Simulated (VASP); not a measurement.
# Mo31S64 (a cell with a defect) in VASP: single point with PBE

Aim: the single point of Mo31S64 (a cell with a defect) with PBE.

All numbers are computed with VASP 6.6.1; they aren't measurements. Logs are shortened: lines on timing, memory, paths and dates and some standing lists are left out, and cuts for length are marked.

## Step 1: The cell of the first run

The cell holds a defect, 95 atoms: a = 12.489 Å, b = 12.489 Å, c = 12.080 Å, α = 90.00°, β = 90.00°, γ = 120.00°.

## Step 2: Single point, PBE

INCAR reads:

```
ALGO = Normal ; EDIFF = 1E-6
ENCUT = 400 ; GGA = PE
GGA_COMPAT = F ; ISIF = 2
ISMEAR = -1 ; LASPH = T
LCHARG = T ; LELF = T
LREAL = Auto ; LVHAR = T
LWAVE = F ; NBANDS = 462
NELECT = 822.0 ; NELM = 120
PREC = Accurate ; SIGMA = 0.01
```

KPOINTS reads:

```
k-points
0
Gamma
  1 1 1
```

POSCAR reads:

```
Mo31S64
1.0
   12.4887947300      0.0000001100      0.0000000000
   -6.2443974600     10.8156134500      0.0000000000
    0.0000000000      0.0000000000     12.0795194400
Mo S
31 64
Direct
    0.1662297252      0.0835670566      0.2498916464
    0.2223158800      0.2774904068      0.7488725893
    0.1659279359      0.3332369448      0.2499283200
    0.0811493013      0.4181082295      0.7499699839
    0.1659935292      0.5840916015      0.2499353567
    0.0850053771      0.6681262255      0.7501138638
    0.1655442154      0.8330414196      0.2499443802
    0.0832996262      0.9169763728      0.7497953081
    0.4158974298      0.0833085389      0.2499274921
    0.3439276375      0.1557358693      0.7496333811
    0.4156382592      0.3329757458      0.2499385853
    0.4159588347      0.5830138978      0.2499600266
    0.3368308817      0.6671299780      0.7507024634
    0.4160720730      0.8328675018      0.2499690501
    0.3365209017      0.9158295097      0.7500584808
    0.6663240592      0.0831289812      0.2499533210
    0.5835892277      0.1629023581      0.7500030150
    0.6661574750      0.3336751025      0.2499433868
    0.5827246413      0.4163672229      0.7498679931
    0.6654347270      0.5829795005      0.2500111875
    0.5823369271      0.6666735058      0.7506501434
    0.6662753931      0.8329086434      0.2500011706
    0.5837884259      0.9155095993      0.7502690024
    0.9161578346      0.0832255057      0.2499340321
    0.8320592843      0.1625384373      0.7501572430
    0.9150943489      0.3332083673      0.2498894939
    0.8313186072      0.4145252536      0.7500681666
    0.9160871190      0.5831334421      0.2499353567
    0.8331527412      0.6665076319      0.7500943266
    0.9162258485      0.8337710053      0.2499637519
    0.8326623669      0.9171000752      0.7501285995
    0.1675776131      0.0952448039      0.6296731453
    0.0827015010      0.1666825464      0.3803399649
    0.1673111570      0.0958224872      0.8690127991
    0.0826781041      0.1667062159      0.1194630306
    0.1573345928      0.3409288802      0.6027564289
    0.0821564843      0.4170097250      0.3795107101
    0.1584284560      0.3411189758      0.8956069034
    0.0822120189      0.4169894765      0.1202457604
    0.1698396561      0.5851632005      0.6217803645
    0.0826409396      0.6668998503      0.3806895649
    0.1693525843      0.5849098630      0.8787291624
    0.0826611061      0.6669265709      0.1191905859
    0.1679176885      0.8352914075      0.6202764139
    0.0829154662      0.9171171877      0.3804780499
    0.1678376548      0.8355441902      0.8796897967
    0.0828842249      0.9170811288      0.1193852129
    0.4215934982      0.0777461175      0.6150670179
    0.3326298308      0.1665428384      0.3806301255
    0.4214203541      0.0781174325      0.8847841218
    0.3326701556      0.1665746443      0.1191690619
    0.4045445486      0.3317857070      0.6294800085
    0.3324517176      0.4164602391      0.3803941889
    0.4039755555      0.3326349423      0.8689771188
    0.3324823752      0.4164917676      0.1195077343
    0.4162061741      0.5800691734      0.6235368085
    0.3328227519      0.6662935946      0.3805909683
    0.4175800314      0.5827028659      0.8798925365
    0.3328425485      0.6663195756      0.1193458074
    0.4181656561      0.8313157636      0.6196460908
    0.3325202926      0.9163168607      0.3798219807
    0.4182311861      0.8319330194      0.8809965539
    0.3325248416      0.9163094640      0.1200743959
    0.6676297221      0.0809901288      0.6194262145
    0.5828929790      0.1666983518      0.3798128744
    0.6675990893      0.0812087942      0.8808258518
    0.5828925817      0.1666900305      0.1200646273
    0.6641505595      0.3316036528      0.6202627544
    0.5821008159      0.4162963069      0.3805143924
    0.6639773863      0.3315968108      0.8796752266
    0.5821083106      0.4163346773      0.1194059919
    0.6647546039      0.5821398810      0.6209593881
    0.5822243085      0.6663137481      0.3805510660
    0.6649059940      0.5817958414      0.8794134612
    0.5822728770      0.6663269697      0.1194719713
    0.6666745758      0.8321685097      0.6200182083
    0.5828586818      0.9163422844      0.3801344932
    0.6671259285      0.8326859099      0.8806039887
    0.5828672916      0.9163148241      0.1198172665
    0.9177926980      0.0824455222      0.6219633188
    0.8328906821      0.1663929574      0.3805473407
    0.9175607290      0.0823761780      0.8785811433
    0.8328599455      0.1663393313      0.1193028421
    0.9141315827      0.3297409727      0.6216166990
    0.8323068612      0.4165699828      0.3806693654
    0.9142807884      0.3298275143      0.8785399165
    0.8322724702      0.4165777493      0.1191707176
    0.9169479888      0.5826328694      0.6206963809
    0.8325591942      0.6666753524      0.3800142897
    0.9169314170      0.5826245481      0.8794897059
    0.8325091562      0.6666856154      0.1199299366
    0.9175239146      0.8348058980      0.6208050773
    0.8328757544      0.9169565790      0.3805111638
    0.9178206446      0.8349789812      0.8791987175
    0.8328505375      0.9169219993      0.1194370361
```

Potentials or basis: VASP PAW PBE potentials, release 64 (Mo_sv, S).

The run is started by

```
$ cat potpaw_PBE.64/Mo_sv/POTCAR potpaw_PBE.64/S/POTCAR > POTCAR
$ mpirun -np 1 vasp_gam > vasp.out
```

OUTCAR:

```text
EDIFF = 1E-6
   ENCUT = 400
   GGA = PE
   ISIF = 2
   ISMEAR = -1
   LASPH = T
   LREAL = Auto
   NELECT = 822.0
   NELM = 120
   PREC = Accurate

 ion  position               nearest neighbor table
   1  0.166  0.084  0.250-  47 2.39  45 2.39  33 2.39  35 2.39  49 2.39  51 2.39  11 3.11   9 3.12
                             3 3.12  30 3.12  24 3.12   7 3.12
   2  0.222  0.277  0.749-  38 2.25  36 2.25  54 2.48  32 2.48  34 2.48  52 2.49  10 2.63   4 3.05

   3  0.166  0.333  0.250-  33 2.39  55 2.39  53 2.39  35 2.39  37 2.39  39 2.39   1 3.12  11 3.12
                            24 3.12  12 3.12  26 3.13   5 3.13
   4  0.081  0.418  0.750-  40 2.38  84 2.38  86 2.38  42 2.38  38 2.42  36 2.43   2 3.05  27 3.10
                             6 3.10  25 3.15  13 3.15
   5  0.166  0.584  0.250-  37 2.39  39 2.39  43 2.39  41 2.39  59 2.40  57 2.40   7 3.11  28 3.12
                            14 3.12  12 3.13   3 3.13  26 3.13
   6  0.085  0.668  0.750-  40 2.39  42 2.39  44 2.39  46 2.39  90 2.40  88 2.40   4 3.10  15 3.12
                             8 3.12  29 3.14  13 3.15  27 3.17
   7  0.166  0.833  0.250-  43 2.39  63 2.39  61 2.39  41 2.39  45 2.40  47 2.40   5 3.11  28 3.12
                            30 3.12   1 3.12   9 3.13  14 3.13
   8  0.083  0.917  0.750-  92 2.38  94 2.38  44 2.38  46 2.38  34 2.41  32 2.41   6 3.12  29 3.13
                            10 3.13  31 3.13  15 3.17
   9  0.416  0.083  0.250-  63 2.39  67 2.39  65 2.39  61 2.39  49 2.39  51 2.40  11 3.12   1 3.12
[... 95 lines left out ...]
  82  0.918  0.082  0.879-  31 2.37  25 2.37
  83  0.833  0.166  0.119-  24 2.39  16 2.39  26 2.40
  84  0.914  0.330  0.622-   4 2.38  25 2.38  27 2.39
  85  0.832  0.417  0.381-  18 2.39  26 2.39  28 2.40
  86  0.914  0.330  0.879-   4 2.38  25 2.38  27 2.39
  87  0.832  0.417  0.119-  18 2.39  26 2.39  28 2.40
  88  0.917  0.583  0.621-  29 2.39   6 2.40  27 2.40
  89  0.833  0.667  0.380-  20 2.39  30 2.39  28 2.39
  90  0.917  0.583  0.879-  29 2.39   6 2.40  27 2.40
  91  0.833  0.667  0.120-  30 2.39  28 2.39  20 2.39
  92  0.918  0.835  0.621-   8 2.38  31 2.39  29 2.40
  93  0.833  0.917  0.381-  24 2.39  30 2.39  22 2.39
  94  0.918  0.835  0.879-   8 2.38  31 2.39  29 2.40
  95  0.833  0.917  0.119-  24 2.39  30 2.39  22 2.39

  LATTYP: Found a hexagonal cell.
 ALAT       =    12.4887947300
 C/A-ratio  =     0.9672285998

  Lattice vectors:

 A1 = (  12.4887947300,   0.0000001100,   0.0000000000)
 A2 = (  -6.2443974600,  10.8156134500,   0.0000000000)
 A3 = (   0.0000000000,   0.0000000000,  12.0795194400)

Analysis of symmetry for initial positions (statically):
=====================================================================
 Subroutine PRICEL returns:
 Original cell was already a primitive cell.

 Routine SETGRP: Setting up the symmetry group for a
 hexagonal supercell.

 Subroutine GETGRP returns: Found  1 space group operations
 (whereof  1 operations were pure point group operations)
 out of a pool of 24 trial point group operations.

The static configuration has the point symmetry C_1 .

Analysis of symmetry for dynamics (positions and initial velocities):
=====================================================================
 Subroutine PRICEL returns:
 Original cell was already a primitive cell.

 Routine SETGRP: Setting up the symmetry group for a
 hexagonal supercell.

[... 244 lines left out ...]

 Following reciprocal coordinates:
            Coordinates               Weight
   k-points           NKPTS =      1   k-points in BZ     NKDIM =      1   number of bands    NBANDS=    462
   number of dos      NEDOS =    301   number of ions     NIONS =     95
   total plane-waves  NPLWV = 564480
   dimension x,y,z NGX =    84 NGY =   84 NGZ =   80
   dimension x,y,z NGXF=   168 NGYF=  168 NGZF=  160
   ions per type =              31  64
   NGX,Y,Z   is equivalent  to a cutoff of  11.18, 11.18, 11.01 a.u.
   NGXF,Y,Z  is equivalent  to a cutoff of  22.36, 22.36, 22.02 a.u.
 SYSTEM =  unknown system
   PREC   = accura    normal or accurate (medium, high low for compatibility)
   ISTART =      0    job   : 0-new  1-cont  2-samecut
   ICHARG =      2    charge: 1-file 2-atom 10-const
   ISPIN  =      1    spin polarized calculation?
   LNONCOLLINEAR =      F non collinear calculations
   LSORBIT =      F    spin-orbit coupling
   LASPH  =      T    aspherical Exc in radial PAW
   ENCUT  =  400.0 eV  29.40 Ry    5.42 a.u.  20.37 20.37 19.70*2*pi/ulx,y,z
   NELM   =    120;   NELMIN=  2; NELMDL= -5     # of ELM steps
   EDIFF  = 0.1E-05   stopping-criterion for ELM
   LREAL  =      T    real-space projection
   EDIFFG = 0.1E-04   stopping-criterion for IOM
   NSW    =      0    number of steps for IOM
   IBRION =     -1    ionic relax: 0-MD 1-quasi-New 2-CG
   NFREE  =      0    steps in history (QN), initial steepest desc. (CG)
   ISIF   =      2    stress and relaxation
   ISYM   =      2    0-nonsym 1-usesym 2-fastsym
   POTIM  = 0.5000    time-step for ionic-motion
   TEBEG  =    0.0;   TEEND  =   0.0 temperature during run
   PSTRESS=    0.0 pullay stress
   NELECT =     822.0000    total number of electrons
   NUPDOWN=      -1.0000    fix difference up-down
   EMIN   =  10.00;   EMAX   =-10.00  energy-range for DOS
   EFERMI =   0.00;   METHOD = LEGACY
   ISMEAR =    -1;   SIGMA  =   0.01  broadening in eV -4-tet -1-fermi 0-gaus
   EFERMI_NEDOS =   21; number of points for ismear=-14 and -15
   IALGO  =     38    algorithm
   IMIX   =      4    mixing-type and parameters
     AMIX     =   0.40;   BMIX     =  1.00
     AMIX_MAG =   1.60;   BMIX_MAG =  1.00
  volume/ion in A,a.u.               =      17.18       115.90
  Fermi-wavevector in a.u.,A,eV,Ry     =   1.302642  2.461636 23.087393  1.696875
  Thomas-Fermi vector in A             =   2.433696
   LORBIT       =      0    0 simple, 1 ext, 2 COOP (PROOUT), +10 PAW based schemes
   GGA     = PE    functional components
   LHFCALC =     F    Hartree Fock is set to
   AEXX    =    0.0000 exact exchange contribution
   IVDW    =     0    specifies the selected vdW correction
   LEPSILON=     F    determine dielectric tensor
   LRPA    =     F    only Hartree local field effects (RPA)
 non-spin polarized calculation
  energy-cutoff  :      400.00
  volume of cell :     1631.63
 maximum number of plane-waves:     14849
 NGX is ok and might be reduce to    84

 number of electron     822.0000070 magnetization

 Free energy of the ion-electron system (eV)
  ---------------------------------------------------
  ext. energy  EPLUGINS =         0.00000000
  ---------------------------------------------------
  free energy    TOTEN  =      -643.77978921 eV

  energy without entropy =     -643.75444846  energy(sigma->0) =     -643.76711883

 E-fermi :   8.4977     XC(G=0): -11.0783

 val. band max:        8.4905699111   @ k =   0.0000   0.0000   0.0000
 cond. band min:       8.5048177140   @ k =   0.0000   0.0000   0.0000
 fundamental gap:      0.0142478029
 Fermi energy:         8.4976938126

 k-point     1 :       0.0000    0.0000    0.0000
  band No.  band energies     occupation
      1     -53.8264      2.00000
      2     -53.8112      2.00000
      3     -53.8041      2.00000
      4     -53.8023      2.00000
      5     -53.7979      2.00000
      6     -53.7965      2.00000
[... 415 lines left out ...]
    422       9.1324      0.00000
    423       9.2268      0.00000
 [bands above 423 left out]

------------------------ aborting loop because EDIFF is reached ----------------------------------------

  FORCE on cell =-STRESS in cart. coord.  units (eV):
  Direction    XX          YY          ZZ          XY          YZ          ZX
  --------------------------------------------------------------------------------------
  -------------------------------------------------------------------------------------
  Total      120.1169741    119.8761899     96.6438626     -0.0397341     -0.0257278     -0.0020039
  in kB      117.9488258    117.7123878     94.8994111     -0.0390169     -0.0252634     -0.0019677
  external PRESSURE =     110.1868749 kB  Pullay stress =       0.0000000 kB

 VOLUME and BASIS-vectors are now :
 -----------------------------------------------------------------------------
  energy-cutoff  :      400.00
  volume of cell :     1631.63
      direct lattice vectors                 reciprocal lattice vectors
    12.488794730  0.000000110  0.000000000     0.080071778  0.046229463  0.000000000
    -6.244397460 10.815613450  0.000000000    -0.000000001  0.092458925  0.000000000
     0.000000000  0.000000000 12.079519440     0.000000000  0.000000000  0.082784750

 POSITION                                       TOTAL-FORCE (eV/Angst)
 -----------------------------------------------------------------------------------
      1.55418      0.90383      3.01857         0.001107     -0.001177      0.000840
      1.04370      3.00123      9.04602        -0.020022     -0.005629      0.008436
     -0.00862      3.60416      3.01901         0.000060      0.000830      0.000584
     -1.59738      4.52210      9.05928         0.008298     -0.003599      0.000830
     -1.57424      6.31731      3.01910         0.001577     -0.001765      0.000847
     -3.11043      7.22620      9.06101        -0.002578      0.000739     -0.000328
[... 87 lines left out ...]
      6.24853      9.03081     10.62030        -0.000300     -0.002875     -0.008039
      4.67567      9.91707      1.44274        -0.000305      0.000138      0.012742
 -----------------------------------------------------------------------------------
    total drift:                               -0.017511     -0.003734     -0.006410

  FREE ENERGIE OF THE ION-ELECTRON SYSTEM (eV)
  ---------------------------------------------------
  free  energy   TOTEN  =      -643.7797892084 eV

  energy  without entropy=     -643.7544484595  energy(sigma->0) =     -643.76711883
```

Wall time 31 min (1 thread of AMD EPYC 7R13, shared host); peak memory 1.1 GiB.

Results:

| Quantity | Value |
| --- | --- |
| Free energy | -643.7798 eV |
| Largest force | 0.031 eV/Å |

Forces on the atoms (eV/Å):
```
Mo   0.001 -0.001  0.001
Mo  -0.020 -0.006  0.008
Mo   0.000  0.001  0.001
Mo   0.008 -0.004  0.001
Mo   0.002 -0.002  0.001
Mo  -0.003  0.001  0.000
Mo   0.001  0.003  0.001
Mo  -0.008 -0.001  0.000
Mo   0.000  0.001  0.000
Mo   0.003 -0.006  0.000
Mo   0.001  0.000  0.000
Mo  -0.001  0.000  0.000
Mo  -0.001 -0.001 -0.003
Mo  -0.001  0.001  0.000
Mo   0.000 -0.006  0.000
Mo   0.000  0.001  0.000
Mo   0.005  0.002  0.000
Mo  -0.001 -0.001  0.000
Mo  -0.008  0.001  0.000
Mo   0.002  0.001  0.000
Mo   0.006  0.001 -0.003
Mo   0.000  0.001  0.000
Mo   0.004  0.000 -0.001
Mo   0.000  0.002  0.000
Mo   0.007  0.001 -0.001
Mo   0.003  0.000  0.001
Mo  -0.001 -0.001 -0.001
Mo  -0.001  0.000  0.000
Mo  -0.001  0.000  0.000
Mo   0.000 -0.001  0.001
Mo   0.005 -0.005  0.000
S    0.006 -0.002  0.006
S   -0.001  0.000 -0.012
S    0.004  0.001 -0.006
S    0.000  0.000  0.014
S    0.012  0.009  0.015
S    0.000  0.000 -0.013
S    0.000  0.003 -0.008
S   -0.001  0.001  0.014
S   -0.002  0.002  0.007
S   -0.001  0.000 -0.013
S    0.000  0.002 -0.008
S   -0.001  0.000  0.014
S    0.001  0.000  0.008
S   -0.001  0.001 -0.011
S    0.001  0.000 -0.009
S   -0.001  0.001  0.012
S    0.001  0.000  0.009
S   -0.001  0.000 -0.011
S    0.001 -0.001 -0.009
S   -0.001  0.000  0.012
S   -0.006 -0.005  0.010
S    0.000  0.000 -0.013
S    0.000 -0.010 -0.007
S    0.000  0.000  0.014
S    0.002  0.031 -0.002
S    0.000 -0.001 -0.013
S    0.002  0.008 -0.021
S    0.000 -0.001  0.014
S    0.000  0.005  0.009
S    0.000  0.000 -0.012
S    0.001  0.002 -0.012
S    0.000  0.000  0.013
S    0.000 -0.001  0.011
S    0.001  0.000 -0.012
S   -0.001 -0.001 -0.012
S    0.000  0.000  0.013
S    0.001 -0.001  0.008
S   -0.001  0.000 -0.012
S    0.001 -0.001 -0.009
S   -0.001  0.000  0.013
S    0.000 -0.002  0.008
S    0.000  0.000 -0.012
S   -0.002 -0.001 -0.009
S    0.000  0.000  0.013
S   -0.001  0.003  0.007
S    0.000  0.000 -0.013
S   -0.003  0.000 -0.009
S    0.000  0.000  0.013
S   -0.007 -0.005  0.020
S    0.000  0.000 -0.013
S   -0.009 -0.007 -0.015
S    0.000  0.000  0.014
S    0.002  0.000  0.005
S    0.000  0.000 -0.013
S    0.001  0.000 -0.007
S    0.000  0.000  0.014
S    0.002 -0.002  0.010
S   -0.001  0.000 -0.012
S    0.001 -0.003 -0.011
S   -0.001  0.000  0.012
S    0.000 -0.002  0.008
S    0.000  0.000 -0.012
S    0.000 -0.003 -0.008
S    0.000  0.000  0.013
```

Caveat: the k points lie up to 0.58 Å⁻¹ apart; the cell carries a net charge on a neutralising background, which shifts energy and pressure; the cell is charged against a uniform background, so pressure and absolute levels hang on convention.
